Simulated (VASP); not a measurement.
A run of VASP 6.6.1 is set up as follows.

Contents of INCAR:

```
PREC = Accurate
ENCUT = 750
EDIFF = 1E-7
ISMEAR = 0
SIGMA = 0.02
LREAL = F
LASPH = T
NELM = 120
ALGO = Normal
ISIF = 3
LWAVE = F
LCHARG = F
IBRION = 2
NSW = 100
EDIFFG = -0.002
GGA_COMPAT = F
NELMIN = 4
```

KPOINTS

```
regular mesh
0
Gamma
  8 8 8
```

POSCAR

```
LiCl
1.0
    0.0000000000      2.5421223400      2.5421223400
    2.5421223400      0.0000000000      2.5421223400
    2.5421223400      2.5421223400      0.0000000000
Li Cl
1 1
Direct
    0.0000000000      0.0000000000      0.0000000000
    0.5000000000      0.5000000000      0.5000000000
```

Potentials or basis: VASP PAW LDA potentials, release 64 (Li_sv, Cl).

Command:

```bash
$ cat potpaw_LDA.64/Li_sv/POTCAR potpaw_LDA.64/Cl/POTCAR > POTCAR
$ mpirun -np 1 vasp_std > vasp.out
```

(1) Predict the relaxed cell.

(2) Estimate the band gap on the k mesh.

(3) Predict the relaxed volume.

(4) What does it give for the space group after relaxing (to 0.1 Å)?

## Answers

(1) a = 3.509 Å, b = 3.509 Å, c = 3.509 Å, α = 60.00°, β = 60.00°, γ = 60.00°.

(2) 6.52 eV (least direct gap 6.62 eV).

(3) 15.27 Å³/atom.

(4) Fm-3m (No. 225).

Run time: the LDA cell relaxation behind this (2 atoms in its input) took 29 s of wall time on one MPI rank of Intel Xeon 8481C. The host was shared with other jobs, which can slow a run.
